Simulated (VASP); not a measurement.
# ZrC in VASP: further runs

The runs below take ZrC through single point, with PBE.

All numbers are computed with VASP 6.6.1; they aren't measurements. Logs are shortened: lines on timing, memory, paths and dates and some standing lists are left out, and cuts for length are marked.

## Step 1: The cell of the first run

The structure is cubic, space group Fm-3m (No. 225). The conventional cell has a = 4.823 Å, b = 4.823 Å, c = 4.823 Å, α = 90.00°, β = 90.00°, γ = 90.00°. Zr (site symmetry m-3m) has 6 C at 2.41 Å within 3.2 Å. C (site symmetry m-3m) has 6 Zr at 2.41 Å within 3.2 Å.

## Step 2: Single point, PBE

Input file INCAR:

```
  PREC = Accurate
  ENCUT = 600
  EDIFF = 1E-6
  ISMEAR = -1
  SIGMA = 0.02
  LREAL = F
  LASPH = T
  NELM = 120
  ALGO = Normal
  ISIF = 2
  LWAVE = F
  LCHARG = T
  GGA = PE
  LELF = T
  LVHAR = T
  NBANDS = 15
  GGA_COMPAT = F
```

Input file KPOINTS:

```
Automatic mesh
0
Gamma
  15 15 15
```

Input file POSCAR:

```
ZrC
1.0
    0.0000000000      2.4113843250      2.4113843250
    2.4113843250      0.0000000000      2.4113843250
    2.4113843250      2.4113843250      0.0000000000
Zr C
1 1
Direct
    0.5000000000      0.5000000000      0.5000000000
    0.0000000000      0.0000000000      0.0000000000
```

Potentials or basis: VASP PAW PBE potentials, release 64 (Zr_sv, C).

Launch:

```bash
cat potpaw_PBE.64/Zr_sv/POTCAR potpaw_PBE.64/C/POTCAR > POTCAR
mpirun -np 1 vasp_std > vasp.out
```

OUTCAR:

```text
PREC = Accurate
   ENCUT = 600
   EDIFF = 1E-6
   ISMEAR = -1
   LREAL = F
   LASPH = T
   NELM = 120
   ISIF = 2
   GGA = PE

 ion  position               nearest neighbor table
   1  0.500  0.500  0.500-   2 2.41   2 2.41   2 2.41   2 2.41   2 2.41   2 2.41
   2  0.000  0.000  0.000-   1 2.41   1 2.41   1 2.41   1 2.41   1 2.41   1 2.41

  LATTYP: Found a face centered cubic cell.
 ALAT       =     4.8227686500

  Lattice vectors:

 A1 = (   0.0000000000,   2.4113843250,   2.4113843250)
 A2 = (   2.4113843250,   0.0000000000,   2.4113843250)
 A3 = (   2.4113843250,   2.4113843250,   0.0000000000)

Analysis of symmetry for initial positions (statically):
=====================================================================
 Subroutine PRICEL returns:
 Original cell was already a primitive cell.

 Routine SETGRP: Setting up the symmetry group for a
 face centered cubic supercell.

 Subroutine GETGRP returns: Found 48 space group operations
 (whereof 48 operations were pure point group operations)
 out of a pool of 48 trial point group operations.

The static configuration has the point symmetry O_h .

Analysis of symmetry for dynamics (positions and initial velocities):
=====================================================================
 Subroutine PRICEL returns:
 Original cell was already a primitive cell.

 Routine SETGRP: Setting up the symmetry group for a
 face centered cubic supercell.

 Subroutine GETGRP returns: Found 48 space group operations
 (whereof 48 operations were pure point group operations)
 out of a pool of 48 trial point group operations.

The dynamic configuration has the point symmetry O_h .

 Subroutine INISYM returns: Found 48 space group operations
 (whereof 48 operations are pure point group operations),
 and found     1 'primitive' translations

----------------------------------------------------------------------------------------

                                     Primitive cell

  volume of cell :      28.0433

  direct lattice vectors                    reciprocal lattice vectors
     0.000000000  2.411384325  2.411384325    -0.207349776  0.207349776  0.207349776
     2.411384325  0.000000000  2.411384325     0.207349776 -0.207349776  0.207349776
     2.411384325  2.411384325  0.000000000     0.207349776  0.207349776 -0.207349776

  length of vectors
     3.410212417  3.410212417  3.410212417     0.359140347  0.359140347  0.359140347

  position of ions in fractional coordinates (direct lattice)
     0.500000000  0.500000000  0.500000000
     0.000000000  0.000000000  0.000000000

  ion indices of the primitive-cell ions
   primitive index   ion index
                 1           1
                 2           2

----------------------------------------------------------------------------------------

 KPOINTS: Automatic mesh

Automatic generation of k-mesh.
 Grid dimensions read from file:
 generate k-points for:   15   15   15

 Generating k-lattice:

  Cartesian coordinates                     Fractional coordinates (reciprocal lattice)
    -0.013823318  0.013823318  0.013823318     0.066666667  0.000000000  0.000000000
     0.013823318 -0.013823318  0.013823318     0.000000000  0.066666667  0.000000000
     0.013823318  0.013823318 -0.013823318     0.000000000  0.000000000  0.066666667

  Length of vectors
     0.023942690  0.023942690  0.023942690

  Shift w.r.t. Gamma in fractional coordinates (k-lattice)
     0.000000000  0.000000000  0.000000000

 Subroutine IBZKPT returns following result:
 ===========================================

 Found    120 irreducible k-points:

 Following reciprocal coordinates:
            Coordinates               Weight
  0.000000  0.000000  0.000000      1.000000
  0.066667  0.000000  0.000000      8.000000
  0.133333  0.000000  0.000000      8.000000
  0.200000  0.000000  0.000000      8.000000
  0.266667  0.000000  0.000000      8.000000
  0.333333  0.000000  0.000000      8.000000
[... 16 lines left out ...]
  0.133333  0.133333  0.000000      6.000000
  0.200000  0.133333  0.000000     24.000000
 [... further k-points ...]
   k-points           NKPTS =    120   k-points in BZ     NKDIM =    120   number of bands    NBANDS=     15
   number of dos      NEDOS =    301   number of ions     NIONS =      2
   total plane-waves  NPLWV =  21952
   dimension x,y,z NGX =    28 NGY =   28 NGZ =   28
   dimension x,y,z NGXF=    56 NGYF=   56 NGZF=   56
   ions per type =               1   1
   NGX,Y,Z   is equivalent  to a cutoff of  13.65, 13.65, 13.65 a.u.
   NGXF,Y,Z  is equivalent  to a cutoff of  27.30, 27.30, 27.30 a.u.
 SYSTEM =  unknown system
   PREC   = accura    normal or accurate (medium, high low for compatibility)
   ISTART =      0    job   : 0-new  1-cont  2-samecut
   ICHARG =      2    charge: 1-file 2-atom 10-const
   ISPIN  =      1    spin polarized calculation?
   LNONCOLLINEAR =      F non collinear calculations
   LSORBIT =      F    spin-orbit coupling
   LASPH  =      T    aspherical Exc in radial PAW
   ENCUT  =  600.0 eV  44.10 Ry    6.64 a.u.   6.81  6.81  6.81*2*pi/ulx,y,z
   NELM   =    120;   NELMIN=  2; NELMDL= -5     # of ELM steps
   EDIFF  = 0.1E-05   stopping-criterion for ELM
   LREAL  =      F    real-space projection
   EDIFFG = 0.1E-04   stopping-criterion for IOM
   NSW    =      0    number of steps for IOM
   IBRION =     -1    ionic relax: 0-MD 1-quasi-New 2-CG
   NFREE  =      0    steps in history (QN), initial steepest desc. (CG)
   ISIF   =      2    stress and relaxation
   ISYM   =      2    0-nonsym 1-usesym 2-fastsym
   POTIM  = 0.5000    time-step for ionic-motion
   TEBEG  =    0.0;   TEEND  =   0.0 temperature during run
   PSTRESS=    0.0 pullay stress
   NELECT =      16.0000    total number of electrons
   NUPDOWN=      -1.0000    fix difference up-down
   EMIN   =  10.00;   EMAX   =-10.00  energy-range for DOS
   EFERMI =   0.00;   METHOD = LEGACY
   ISMEAR =    -1;   SIGMA  =   0.02  broadening in eV -4-tet -1-fermi 0-gaus
   EFERMI_NEDOS =   21; number of points for ismear=-14 and -15
   IALGO  =     38    algorithm
   IMIX   =      4    mixing-type and parameters
     AMIX     =   0.40;   BMIX     =  1.00
     AMIX_MAG =   1.60;   BMIX_MAG =  1.00
  volume/ion in A,a.u.               =      14.02        94.62
  Fermi-wavevector in a.u.,A,eV,Ry     =   1.357808  2.565885 25.084283  1.843643
  Thomas-Fermi vector in A             =   2.484695
   LORBIT       =      0    0 simple, 1 ext, 2 COOP (PROOUT), +10 PAW based schemes
   GGA     = PE    functional components
   LHFCALC =     F    Hartree Fock is set to
   AEXX    =    0.0000 exact exchange contribution
   IVDW    =     0    specifies the selected vdW correction
   LEPSILON=     F    determine dielectric tensor
   LRPA    =     F    only Hartree local field effects (RPA)
 non-spin polarized calculation
  energy-cutoff  :      600.00
  volume of cell :       28.04
 maximum number of plane-waves:       952
   NGX = 13   NGY = 13   NGZ = 13

 number of electron      16.0000000 magnetization

 Free energy of the ion-electron system (eV)
  ---------------------------------------------------
  ext. energy  EPLUGINS =         0.00000000
  ---------------------------------------------------
  free energy    TOTEN  =       -19.37692317 eV

  energy without entropy =      -19.37631360  energy(sigma->0) =      -19.37661839

 E-fermi :   8.7352     XC(G=0): -11.7571

 val. band max:        8.7252350223   @ k =   0.4667   0.4667   0.0000
 cond. band min:       8.7442595124   @ k =   0.4000   0.3333   0.0000
 fundamental gap:      0.0190244901
 Fermi energy:         8.7351727826

 k-point     1 :       0.0000    0.0000    0.0000
  band No.  band energies     occupation
      1     -39.6600      2.00000
      2     -17.4119      2.00000
      3     -17.4119      2.00000
      4     -17.4119      2.00000
      5      -2.2776      2.00000
      6       9.6641      0.00000
      7       9.6641      0.00000
      8       9.6641      0.00000
      9       9.8087      0.00000
     10       9.8087      0.00000
     11       9.8087      0.00000
     12      11.3388      0.00000
     13      11.3388      0.00000
     14      15.2025      0.00000
     15      19.0638      0.00000

 k-point     2 :       0.0667    0.0000    0.0000
  band No.  band energies     occupation
      1     -39.6569      2.00000
      2     -17.4412      2.00000
      3     -17.4146      2.00000
      4     -17.4146      2.00000
      5      -2.1886      2.00000
      6       8.9027      0.00046
      7       9.1063      0.00000
      8       9.1063      0.00000
      9      10.0195      0.00000
     10      10.0195      0.00000
     11      10.3368      0.00000
     12      11.8751      0.00000
     13      11.8751      0.00000
     14      15.4301      0.00000
     15      19.3114      0.00000

 k-point     3 :       0.1333    0.0000    0.0000
  band No.  band energies     occupation
      1     -39.6483      2.00000
      2     -17.5234      2.00000
      3     -17.4222      2.00000
      4     -17.4222      2.00000
      5      -1.9308      2.00000
      6       7.9229      2.00000
      7       8.3305      2.00000
      8       8.3305      2.00000
      9      10.3091      0.00000
     10      10.3091      0.00000
     11      10.7339      0.00000
     12      12.9172      0.00000
     13      12.9172      0.00000
     14      16.0045      0.00000
     15      19.9752      0.00000
[... 343 lines left out ...]
 k-point    23 :       0.1333    0.1333    0.0000
  band No.  band energies     occupation
      1     -39.6445      2.00000
      2     -17.5154      2.00000
      3     -17.4477      2.00000
      4     -17.4477      2.00000
      5      -1.8440      2.00000
      6       7.2179      2.00000
      7       8.6787      1.88806
      8       8.6787      1.88806
      9       9.2171      0.00000
     10      11.4569      0.00000
     11      11.4569      0.00000
     12      11.5469      0.00000
     13      13.4231      0.00000
     14      16.5921      0.00000
     15      20.2959      0.00000

 k-point    24 :       0.2000    0.1333    0.0000
  band No.  band energies     occupation
      1     -39.6350      2.00000
      2     -17.5916      2.00000
      3     -17.4652      2.00000
      4     -17.4584      2.00000
      5      -1.5851      2.00000
      6       6.5799      2.00000
      7       8.1282      2.00000
      8       8.3527      2.00000
      9       9.3394      0.00000
     10      11.4739      0.00000
     11      11.8656      0.00000
     12      12.4244      0.00000
     13      14.0523      0.00000
     14      17.3297      0.00000
     15      20.9788      0.00000

 [... further k-points ...]

------------------------ aborting loop because EDIFF is reached ----------------------------------------

  FORCE on cell =-STRESS in cart. coord.  units (eV):
  Direction    XX          YY          ZZ          XY          YZ          ZX
  --------------------------------------------------------------------------------------
  -------------------------------------------------------------------------------------
  Total       -2.3944938     -2.3944938     -2.3944938      0.0000000      0.0000000      0.0000000
  in kB     -136.8028041   -136.8028041   -136.8028041      0.0000000      0.0000000      0.0000000
  external PRESSURE =    -136.8028041 kB  Pullay stress =       0.0000000 kB

 VOLUME and BASIS-vectors are now :
 -----------------------------------------------------------------------------
  energy-cutoff  :      600.00
  volume of cell :       28.04
      direct lattice vectors                 reciprocal lattice vectors
     0.000000000  2.411384325  2.411384325    -0.207349776  0.207349776  0.207349776
     2.411384325  0.000000000  2.411384325     0.207349776 -0.207349776  0.207349776
     2.411384325  2.411384325  0.000000000     0.207349776  0.207349776 -0.207349776

 POSITION                                       TOTAL-FORCE (eV/Angst)
 -----------------------------------------------------------------------------------
      2.41138      2.41138      2.41138         0.000000     -0.000000     -0.000000
      0.00000      0.00000      0.00000        -0.000000      0.000000      0.000000
 -----------------------------------------------------------------------------------
    total drift:                                0.000000      0.000000      0.000000

  FREE ENERGIE OF THE ION-ELECTRON SYSTEM (eV)
  ---------------------------------------------------
  free  energy   TOTEN  =       -19.3769231694 eV

  energy  without entropy=      -19.3763136044  energy(sigma->0) =      -19.37661839
```

Run time: 88 s. Hardware: 1 thread of Intel Xeon 8259CL, shared host; peak memory 0.2 GiB.

Results:

| Property | Result |
| --- | --- |
| Free energy | -19.3769 eV |
| Pressure | -13.7 GPa |
| Band gap on the k mesh | zero (bands 8 and 9 overlap by 1.27 eV) |

Levels at points of the mesh, in eV from the Fermi level:
```
           k point  band 4  band 5  band 6  band 7  band 8  band 9  band 10  band 11  band 12  band 13
(0.00, 0.00, 0.00)  -26.15  -11.01    0.93    0.93    0.93    1.07     1.07     1.07     2.60     2.60
```

Caveat: the cell stands under tension.

## Step 3: Single point, PBE

This run uses another cell than the first one, of 13.23 Å³/atom.

Input file INCAR:

```
PREC = Accurate ; ENCUT = 600
EDIFF = 1E-6 ; ISMEAR = -1
SIGMA = 0.02 ; LREAL = F
LASPH = T ; NELM = 120
ALGO = Normal ; ISIF = 2
LWAVE = F ; LCHARG = F
GGA = PE ; NBANDS = 15
GGA_COMPAT = F
```

KPOINTS is that of step 2.

Input file POSCAR:

```
ZrC
1.0
    0.0000000000      2.3650000000      2.3650000000
    2.3650000000      0.0000000000      2.3650000000
    2.3650000000      2.3650000000      0.0000000000
Zr C
1 1
Direct
    0.5211416490      0.5211416490      0.4788583510
    0.0000000000      0.0000000000      0.0000000000
```

Potentials or basis: VASP PAW PBE potentials, release 64 (Zr_sv, C).

Launch:

```bash
cat potpaw_PBE.64/Zr_sv/POTCAR potpaw_PBE.64/C/POTCAR > POTCAR
mpirun -np 1 vasp_std > vasp.out
```

Wall time 3.6 min (1 thread of Intel Xeon 8259CL, shared host); peak memory 0.27 GiB.

Results (log left out):

- Free energy: -19.4288 eV
- Pressure: -2.0 GPa
- Largest force: 0.627 eV/Å
- Band gap on the k mesh: zero (bands 8 and 9 overlap by 1.07 eV)

Forces in eV/Å, atoms in the order of the input:
```
Zr   0.000  0.000 -0.627
C    0.000  0.000  0.627
```

Stress tensor (GPa, compression positive):
```
-2.84  0.00  0.00
 0.00 -2.84  0.00
 0.00  0.00 -0.37
```

Levels at points of the mesh, in eV from the Fermi level:
| k point | band 6 | band 7 | band 8 | band 9 | band 10 | band 11 |
| --- | --- | --- | --- | --- | --- | --- |
| (0.00, 0.00, 0.00) | 0.39 | 0.39 | 0.61 | 1.03 | 1.54 | 1.54 |

The gap in the log of VASP goes by the Fermi energy; the results here count the filled bands.